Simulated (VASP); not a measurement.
# LuAl3N4 (P3m1) in VASP: further runs

Runs on LuAl3N4. Level: PBE. Tasks: single point.

Everything below comes from runs of VASP 6.6.1. Logs are shortened: lines on timing, memory, paths and dates and some standing lists are left out, and cuts for length are marked.

**1. The cell of the first run**

It takes space group P3m1 (No. 156, trigonal). The conventional cell has a = 3.207 Å, b = 3.207 Å, c = 10.497 Å, α = 90.00°, β = 90.00°, γ = 120.00°. Within 2.8 Å of Lu (site symmetry 3m) lie 6 N at 2.11 to 2.66 Å. Al (site symmetry 3m) has 4 N at 1.88 to 1.98 Å within 2.5 Å. Al (site symmetry 3m) has 4 N at 1.87 to 1.95 Å within 2.5 Å. Al (site symmetry 3m) has 4 N at 1.88 to 1.95 Å within 2.5 Å. N (site symmetry 3m) has 4 Al at 1.88 to 1.95 Å within 2.5 Å. Within 2.5 Å of N (site symmetry 3m) lie 1 Al at 1.87 Å and 3 Lu at 2.11 Å. N (site symmetry 3m) has 4 Al at 1.88 to 1.95 Å within 2.5 Å. N (site symmetry 3m) has 3 Al at 1.98 Å and 3 Lu at 2.66 Å within 2.7 Å.

**2. Single point, PBE**

File INCAR:

```
PREC = Accurate
ENCUT = 600
EDIFF = 1E-6
ISMEAR = 0
SIGMA = 0.1
LREAL = False
LASPH = True
NELM = 120
ALGO = Normal
ISIF = 2
LWAVE = False
LCHARG = True
GGA = PE
LELF = True
LVHAR = True
NBANDS = 37
GGA_COMPAT = False
```

File KPOINTS:

```
regular mesh
0
Gamma
  6 6 2
```

File POSCAR:

```
LuAl3N4
1.0
    3.2066620031      0.0000000000      0.0000000000
   -1.6033310015      2.7770507560      0.0000000000
    0.0000000000      0.0000000000     10.4970860271
Lu Al N
1 3 4
Direct
    0.0000000000      0.0000000000      0.9026844523
    0.3333333333      0.6666666667      0.6545149527
    0.3333333333      0.6666666667      0.1783180994
    0.6666666667      0.3333333333      0.4168472143
    0.3333333333      0.6666666667      0.4758829687
    0.3333333333      0.6666666667      0.9998716073
    0.6666666667      0.3333333333      0.2378928937
    0.6666666667      0.3333333333      0.7204878116
```

Potentials or basis: VASP PAW PBE potentials, release 64 (Lu, Al, N).

On the command line:

```sh
cat potpaw_PBE.64/Lu/POTCAR potpaw_PBE.64/Al/POTCAR potpaw_PBE.64/N/POTCAR > POTCAR
mpirun -np 1 vasp_std > vasp.out
```

OUTCAR:

```text
PREC = Accurate
   ENCUT = 600
   EDIFF = 1E-6
   ISMEAR = 0
   LREAL = False
   LASPH = True
   NELM = 120
   ISIF = 2
   GGA = PE

 ion  position               nearest neighbor table
   1  0.000  0.000  0.903-   6 2.11   6 2.11   6 2.11   8 2.66   8 2.66   8 2.66   2 3.20   2 3.20
                             2 3.20   3 3.43   3 3.43   3 3.43
   2  0.333  0.667  0.655-   5 1.88   8 1.98   8 1.98   8 1.98   4 3.11   4 3.11   4 3.11   1 3.20
                             1 3.20   1 3.20
   3  0.333  0.667  0.178-   6 1.87   7 1.95   7 1.95   7 1.95   4 3.11   4 3.11   4 3.11   1 3.43
                             1 3.43   1 3.43
   4  0.667  0.333  0.417-   7 1.88   5 1.95   5 1.95   5 1.95   2 3.11   2 3.11   2 3.11   3 3.11
                             3 3.11   3 3.11
   5  0.333  0.667  0.476-   2 1.88   4 1.95   4 1.95   4 1.95
   6  0.333  0.667  1.000-   3 1.87   1 2.11   1 2.11   1 2.11
   7  0.667  0.333  0.238-   4 1.88   3 1.95   3 1.95   3 1.95
   8  0.667  0.333  0.720-   2 1.98   2 1.98   2 1.98   1 2.66   1 2.66   1 2.66

  LATTYP: Found a hexagonal cell.
 ALAT       =     3.2066620031
 C/A-ratio  =     3.2735243119

  Lattice vectors:

 A1 = (   3.2066620031,   0.0000000000,   0.0000000000)
 A2 = (  -1.6033310015,   2.7770507560,   0.0000000000)
 A3 = (   0.0000000000,   0.0000000000,  10.4970860271)

Analysis of symmetry for initial positions (statically):
=====================================================================
 Subroutine PRICEL returns:
 Original cell was already a primitive cell.

 Routine SETGRP: Setting up the symmetry group for a
 hexagonal supercell.

 Subroutine GETGRP returns: Found  6 space group operations
 (whereof  6 operations were pure point group operations)
 out of a pool of 24 trial point group operations.

The static configuration has the point symmetry C_3v.

Analysis of symmetry for dynamics (positions and initial velocities):
=====================================================================
 Subroutine PRICEL returns:
 Original cell was already a primitive cell.

 Routine SETGRP: Setting up the symmetry group for a
 hexagonal supercell.

 Subroutine GETGRP returns: Found  6 space group operations
 (whereof  6 operations were pure point group operations)
 out of a pool of 24 trial point group operations.

The dynamic configuration has the point symmetry C_3v.

 Subroutine INISYM returns: Found  6 space group operations
 (whereof  6 operations are pure point group operations),
 and found     1 'primitive' translations

----------------------------------------------------------------------------------------

                                     Primitive cell

  volume of cell :      93.4772

  direct lattice vectors                    reciprocal lattice vectors
     3.206662003  0.000000000  0.000000000     0.311850765  0.180047123  0.000000000
    -1.603331001  2.777050756  0.000000000     0.000000000  0.360094247  0.000000000
     0.000000000  0.000000000 10.497086027     0.000000000  0.000000000  0.095264533

  length of vectors
     3.206662003  3.206662003 10.497086027     0.360094247  0.360094247  0.095264533

  position of ions in fractional coordinates (direct lattice)
     0.000000000  0.000000000  0.902684452
     0.333333333  0.666666667  0.654514953
     0.333333333  0.666666667  0.178318099
     0.666666667  0.333333333  0.416847214
     0.333333333  0.666666667  0.475882969
     0.333333333  0.666666667  0.999871607
     0.666666667  0.333333333  0.237892894
     0.666666667  0.333333333  0.720487812

  ion indices of the primitive-cell ions
   primitive index   ion index
                 1           1
                 2           2
                 3           3
                 4           4
                 5           5
                 6           6
                 7           7
                 8           8

----------------------------------------------------------------------------------------

 KPOINTS: regular mesh

Automatic generation of k-mesh.
 Grid dimensions read from file:
 generate k-points for:    6    6    2

 Generating k-lattice:

  Cartesian coordinates                     Fractional coordinates (reciprocal lattice)
     0.051975128  0.030007854  0.000000000     0.166666667  0.000000000  0.000000000
     0.000000000  0.060015708  0.000000000     0.000000000  0.166666667  0.000000000
     0.000000000  0.000000000  0.047632267     0.000000000  0.000000000  0.500000000

  Length of vectors
     0.060015708  0.060015708  0.047632267

  Shift w.r.t. Gamma in fractional coordinates (k-lattice)
     0.000000000  0.000000000  0.000000000

 Subroutine IBZKPT returns following result:
 ===========================================

 Found     14 irreducible k-points:

 Following reciprocal coordinates:
            Coordinates               Weight
  0.000000  0.000000  0.000000      1.000000
  0.166667 -0.000000  0.000000      6.000000
  0.333333 -0.000000  0.000000      6.000000
  0.500000  0.000000  0.000000      3.000000
  0.166667  0.166667  0.000000      6.000000
  0.333333  0.166667  0.000000     12.000000
  0.333333  0.333333  0.000000      2.000000
  0.000000  0.000000  0.500000      1.000000
  0.166667 -0.000000  0.500000      6.000000
  0.333333 -0.000000  0.500000      6.000000
  0.500000  0.000000  0.500000      3.000000
  0.166667  0.166667  0.500000      6.000000
  0.333333  0.166667  0.500000     12.000000
  0.333333  0.333333  0.500000      2.000000
   k-points           NKPTS =     14   k-points in BZ     NKDIM =     14   number of bands    NBANDS=     37
   number of dos      NEDOS =    301   number of ions     NIONS =      8
   total plane-waves  NPLWV =  65856
   dimension x,y,z NGX =    28 NGY =   28 NGZ =   84
   dimension x,y,z NGXF=    56 NGYF=   56 NGZF=  168
   ions per type =               1   3   4
   NGX,Y,Z   is equivalent  to a cutoff of  14.52, 14.52, 13.30 a.u.
   NGXF,Y,Z  is equivalent  to a cutoff of  29.03, 29.03, 26.61 a.u.
 SYSTEM =  unknown system
   PREC   = accura    normal or accurate (medium, high low for compatibility)
   ISTART =      0    job   : 0-new  1-cont  2-samecut
   ICHARG =      2    charge: 1-file 2-atom 10-const
   ISPIN  =      1    spin polarized calculation?
   LNONCOLLINEAR =      F non collinear calculations
   LSORBIT =      F    spin-orbit coupling
   LASPH  =      T    aspherical Exc in radial PAW
   ENCUT  =  600.0 eV  44.10 Ry    6.64 a.u.   6.40  6.40 20.97*2*pi/ulx,y,z
   NELM   =    120;   NELMIN=  2; NELMDL= -5     # of ELM steps
   EDIFF  = 0.1E-05   stopping-criterion for ELM
   LREAL  =      F    real-space projection
   EDIFFG = 0.1E-04   stopping-criterion for IOM
   NSW    =      0    number of steps for IOM
   IBRION =     -1    ionic relax: 0-MD 1-quasi-New 2-CG
   NFREE  =      0    steps in history (QN), initial steepest desc. (CG)
   ISIF   =      2    stress and relaxation
   ISYM   =      2    0-nonsym 1-usesym 2-fastsym
   POTIM  = 0.5000    time-step for ionic-motion
   TEBEG  =    0.0;   TEEND  =   0.0 temperature during run
   PSTRESS=    0.0 pullay stress
   NELECT =      54.0000    total number of electrons
   NUPDOWN=      -1.0000    fix difference up-down
   EMIN   =  10.00;   EMAX   =-10.00  energy-range for DOS
   EFERMI =   0.00;   METHOD = LEGACY
   ISMEAR =     0;   SIGMA  =   0.10  broadening in eV -4-tet -1-fermi 0-gaus
   EFERMI_NEDOS =   21; number of points for ismear=-14 and -15
   IALGO  =     38    algorithm
   IMIX   =      4    mixing-type and parameters
     AMIX     =   0.40;   BMIX     =  1.00
     AMIX_MAG =   1.60;   BMIX_MAG =  1.00
  volume/ion in A,a.u.               =      11.68        78.85
  Fermi-wavevector in a.u.,A,eV,Ry     =   1.363445  2.576537 25.292975  1.858981
  Thomas-Fermi vector in A             =   2.489847
   LORBIT       =      0    0 simple, 1 ext, 2 COOP (PROOUT), +10 PAW based schemes
   GGA     = PE    functional components
   LHFCALC =     F    Hartree Fock is set to
   AEXX    =    0.0000 exact exchange contribution
   IVDW    =     0    specifies the selected vdW correction
   LEPSILON=     F    determine dielectric tensor
   LRPA    =     F    only Hartree local field effects (RPA)
 non-spin polarized calculation
 Gauss-broadening in eV      SIGMA  =   0.10
  energy-cutoff  :      600.00
  volume of cell :       93.48
 maximum number of plane-waves:      3146
 NGX is ok and might be reduce to    28

 number of electron      54.0000006 magnetization

 Free energy of the ion-electron system (eV)
  ---------------------------------------------------
  ext. energy  EPLUGINS =         0.00000000
  ---------------------------------------------------
  free energy    TOTEN  =       -59.72482508 eV

  energy without entropy =      -59.72482508  energy(sigma->0) =      -59.72482508

 E-fermi :   5.5319     XC(G=0): -11.1511

 val. band max:        4.9814579503   @ k =   0.5000   0.0000   0.5000
 cond. band min:       7.8653375155   @ k =   0.5000   0.0000   0.5000
 fundamental gap:      2.8838795652
 Fermi energy:         5.5318624936

 k-point     1 :       0.0000    0.0000    0.0000
  band No.  band energies     occupation
      1     -48.5170      2.00000
      2     -19.5523      2.00000
      3     -18.9414      2.00000
      4     -18.9414      2.00000
      5     -10.1336      2.00000
      6      -9.2421      2.00000
[... 29 lines left out ...]
     36      14.1538      0.00000
     37      14.1538      0.00000

 k-point     2 :       0.1667   -0.0000    0.0000
  band No.  band energies     occupation
      1     -48.5016      2.00000
      2     -19.5040      2.00000
      3     -19.2109      2.00000
      4     -18.9966      2.00000
      5      -9.8217      2.00000
      6      -8.9882      2.00000
[... 29 lines left out ...]
     36      13.9178      0.00000
     37      14.5600      0.00000
[... 438 lines left out ...]
     36      14.0332      0.00000
     37      14.4831      0.00000

 k-point    14 :       0.3333    0.3333    0.5000
  band No.  band energies     occupation
      1     -48.4476      2.00000
      2     -19.7547      2.00000
      3     -19.5586      2.00000
      4     -19.2834      2.00000
      5      -8.1730      2.00000
      6      -8.1226      2.00000
[... 29 lines left out ...]
     36      14.5480      0.00000
     37      14.8641      0.00000

------------------------ aborting loop because EDIFF is reached ----------------------------------------

  FORCE on cell =-STRESS in cart. coord.  units (eV):
  Direction    XX          YY          ZZ          XY          YZ          ZX
  --------------------------------------------------------------------------------------
  -------------------------------------------------------------------------------------
  Total       -0.0642008     -0.0642008      0.0331997     -0.0000000      0.0000000      0.0000000
  in kB       -1.1003869     -1.1003869      0.5690343     -0.0000000      0.0000000      0.0000000
  external PRESSURE =      -0.5439132 kB  Pullay stress =       0.0000000 kB

 VOLUME and BASIS-vectors are now :
 -----------------------------------------------------------------------------
  energy-cutoff  :      600.00
  volume of cell :       93.48
      direct lattice vectors                 reciprocal lattice vectors
     3.206662003  0.000000000  0.000000000     0.311850765  0.180047123  0.000000000
    -1.603331001  2.777050756  0.000000000     0.000000000  0.360094247  0.000000000
     0.000000000  0.000000000 10.497086027     0.000000000  0.000000000  0.095264533

 POSITION                                       TOTAL-FORCE (eV/Angst)
 -----------------------------------------------------------------------------------
      0.00000      0.00000      9.47556         0.000000      0.000000     -0.145953
     -0.00000      1.85137      6.87050         0.000000      0.000000     -0.042159
     -0.00000      1.85137      1.87182         0.000000     -0.000000     -0.020045
      1.60333      0.92568      4.37568         0.000000     -0.000000     -0.014687
     -0.00000      1.85137      4.99538         0.000000     -0.000000      0.009276
     -0.00000      1.85137     10.49574        -0.000000     -0.000000      0.180222
      1.60333      0.92568      2.49718         0.000000     -0.000000     -0.009427
      1.60333      0.92568      7.56302        -0.000000      0.000000      0.042772
 -----------------------------------------------------------------------------------
    total drift:                                0.000000     -0.000000      0.000034

  FREE ENERGIE OF THE ION-ELECTRON SYSTEM (eV)
  ---------------------------------------------------
  free  energy   TOTEN  =       -59.7248250825 eV

  energy  without entropy=      -59.7248250825  energy(sigma->0) =      -59.72482508
```

Run time: 1.9 min. Hardware: 1 thread of Intel Xeon (Emerald Rapids), shared host; peak memory 0.28 GiB.

Results:

```
Free energy            : -59.7248 eV
Pressure               : -0.1 GPa
Largest force          : 0.180 eV/Å
Band gap on the k mesh : 2.88 eV
```

Forces in eV/Å, atoms in the order of the input:
```
Lu   0.000  0.000 -0.146
Al   0.000  0.000 -0.042
Al   0.000  0.000 -0.020
Al   0.000  0.000 -0.015
N    0.000  0.000  0.009
N    0.000  0.000  0.180
N    0.000  0.000 -0.009
N    0.000  0.000  0.043
```

Caveat: spin-orbit coupling is left out, which moves the levels of the heavy elements.

**3. Single point, PBE**

This run uses another cell than the first one, of 12.08 Å³/atom.

File INCAR:

```
SYSTEM = LuAl3N4
PREC     = Accurate       ! precision mode
ENCUT    = 600            ! plane-wave cutoff, eV
EDIFF    = 1E-6           ! SCF threshold, eV
ISMEAR   = 0              ! smearing method
SIGMA    = 0.15           ! smearing width, eV
LREAL    = .FALSE.        ! projectors in reciprocal space
LASPH    = .TRUE.         ! aspherical terms in the spheres
NELM     = 120            ! most SCF steps
ALGO     = Normal         ! electronic algorithm
ISIF     = 2              ! what is computed and relaxed
LWAVE    = .FALSE.        ! write WAVECAR
LCHARG   = .TRUE.         ! write CHGCAR
GGA      = PE             ! functional
LELF     = .TRUE.         ! ELF
LVHAR    = .TRUE.       
NBANDS   = 37             ! bands
GGA_COMPAT= .FALSE.
```

File KPOINTS:

```
regular mesh
0
G
  4 4 1
  0 0 0
```

File POSCAR:

```
LuAl3N4
1.0
    3.2568050547      0.0000000029      0.0000000000
   -1.6284025299      2.8204759111      0.0000000000
    0.0000000000      0.0000000000     10.5236402270
Lu Al N
1 3 4
Direct
    0.0000000000      0.0000000000      1.0018085515
    0.6666666667      0.3333333333      0.2676221848
    0.6666666667      0.3333333333      0.7316068051
    0.0000000000      0.0000000000      0.4999666778
    0.6666666667      0.3333333333      0.0873897601
    0.6666666667      0.3333333333      0.5503738013
    0.0000000000      0.0000000000      0.3180118702
    0.0000000000      0.0000000000      0.7850213491
```

Potentials or basis: VASP PAW PBE potentials, release 64 (Lu, Al, N).

On the command line:

```sh
cat potpaw_PBE.64/Lu/POTCAR potpaw_PBE.64/Al/POTCAR potpaw_PBE.64/N/POTCAR > POTCAR
mpirun -np 1 vasp_std > vasp.out
```

It took 28 s on 1 thread of Intel Xeon 8481C, shared host; peak memory 0.25 GiB.

Results (log left out):

```yaml
Free_energy: -59.4421 eV
Pressure: 0.3 GPa
Largest_force: 0.157 eV/Å
Band_gap_on_the_k_mesh: 3.01 eV (least direct gap 3.24 eV)
```

Forces on the atoms (eV/Å):
```
Lu   0.000  0.000 -0.076
Al   0.000  0.000 -0.042
Al   0.000  0.000  0.017
Al   0.000  0.000 -0.014
N    0.000  0.000  0.157
N    0.000  0.000 -0.004
N    0.000  0.000  0.031
N    0.000  0.000 -0.070
```

Stress tensor (GPa, compression positive):
```
0.33 0.00 0.00
0.00 0.33 0.00
0.00 0.00 0.12
```

Levels at points of the mesh, in eV from the valence-band top:
| k point | band 23 | band 24 | band 25 | band 26 | band 27 | band 28 | band 29 | band 30 | band 31 | band 32 |
| --- | --- | --- | --- | --- | --- | --- | --- | --- | --- | --- |
| (0.00, 0.00, 0.00) | -0.51 | -0.51 | -0.35 | -0.35 | -0.23 | 3.01 | 5.13 | 5.46 | 6.40 | 6.65 |
| (0.50, 0.00, 0.00) | -1.50 | -0.92 | -0.87 | -0.31 | -0.19 | 3.59 | 4.20 | 5.36 | 5.86 | 6.25 |

Caveat: the k points lie up to 0.60 Å⁻¹ apart; spin-orbit coupling is left out, which moves the levels of the heavy elements. A k mesh can miss the band edges.

**4. Single point, PBE**

This run uses another cell than the first one, of 12.13 Å³/atom.

File INCAR:

```
SYSTEM = LuAl3N4
  PREC = Accurate
  ENCUT = 600
  EDIFF = 1E-6
  ISMEAR = 0
  SIGMA = 0.15
  LREAL = .False.
  LASPH = .True.
  NELM = 120
  ALGO = Normal
  ISIF = 2
  LWAVE = .False.
  LCHARG = .True.
  GGA = PE
  LELF = .True.
  LVHAR = .True.
  NBANDS = 37
  GGA_COMPAT = .False.
```

File KPOINTS:

```
regular mesh
0
Gamma
  4 4 1
  0 0 0
```

File POSCAR:

```
LuAl3N4
1.0
    3.2621334598      0.0000000000      0.0000000000
   -1.6310667299      2.8250904468      0.0000000000
    0.0000000000      0.0000000000     10.5258197574
Lu Al N
1 3 4
Direct
    0.0000000000      0.0000000000      0.7484063015
    0.0000000000      0.0000000000      0.2502202057
    0.3333333333      0.6666666667      0.0183551692
    0.3333333333      0.6666666667      0.4827931920
    0.0000000000      0.0000000000      0.9651741539
    0.0000000000      0.0000000000      0.4322206208
    0.3333333333      0.6666666667      0.6630431351
    0.3333333333      0.6666666667      0.1997872117
```

On the command line:

```sh
cat potpaw_PBE.64/Lu/POTCAR potpaw_PBE.64/Al/POTCAR potpaw_PBE.64/N/POTCAR > POTCAR
mpirun -np 1 vasp_std > vasp.out
```

Wall time 38 s (1 thread of Intel Xeon 8481C, shared host); peak memory 0.25 GiB.

It converged, with:

```yaml
Free_energy: -59.4422 eV
Pressure: -0.3 GPa
Largest_force: 0.147 eV/Å
Band_gap_on_the_k_mesh: 2.99 eV (least direct gap 3.21 eV)
```

Forces in eV/Å, atoms in the order of the input:
```
Lu   0.000  0.000  0.052
Al   0.000  0.000  0.007
Al   0.000  0.000  0.034
Al   0.000  0.000  0.011
N    0.000  0.000  0.057
N    0.000  0.000 -0.005
N    0.000  0.000 -0.147
N    0.000  0.000 -0.008
```

Stress tensor (GPa, compression positive):
```
-0.34  0.00  0.00
 0.00 -0.34  0.00
 0.00  0.00 -0.25
```

Levels at points of the mesh, in eV from the valence-band top:
| k point | band 24 | band 25 | band 26 | band 27 | band 28 | band 29 | band 30 | band 31 |
| --- | --- | --- | --- | --- | --- | --- | --- | --- |
| (0.00, 0.00, 0.00) | -0.51 | -0.34 | -0.34 | -0.22 | 2.99 | 5.11 | 5.44 | 6.38 |
| (0.50, 0.00, 0.00) | -0.90 | -0.86 | -0.30 | -0.19 | 3.59 | 4.20 | 5.37 | 5.85 |

Caveat: the k points lie up to 0.60 Å⁻¹ apart; spin-orbit coupling is left out, which moves the levels of the heavy elements. A k mesh can miss the band edges.

**5. Overview**

```tsv
cell	k mesh	smearing	gap on the mesh (eV)	pressure (GPa)	largest force (eV/Å)
a = 3.207, b = 3.207, c = 10.497 Å, angles 90.0, 90.0, 120.0°, 8 atoms, atomic positions A	6 × 6 × 2	gaussian 0.1 eV	2.88	-0.1	0.18
a = 3.257, b = 3.257, c = 10.524 Å, angles 90.0, 90.0, 120.0°, 8 atoms, atomic positions B	4 × 4 × 1	gaussian 0.15 eV	3.01	0.3	0.16
a = 3.262, b = 3.262, c = 10.526 Å, angles 90.0, 90.0, 120.0°, 8 atoms, atomic positions C	4 × 4 × 1	gaussian 0.15 eV	2.99	-0.3	0.15
```

Alike in all rows: task single point; level PBE; potentials or basis VASP PAW PBE potentials, release 64 (Lu, Al, N); no spin polarisation; cutoff (eV) 600.

Caveats: some runs use coarse meshes; spin-orbit coupling is left out, which moves the levels of the heavy elements.

Total energies depend on the potentials used, so only differences within one code and one set of settings carry meaning.
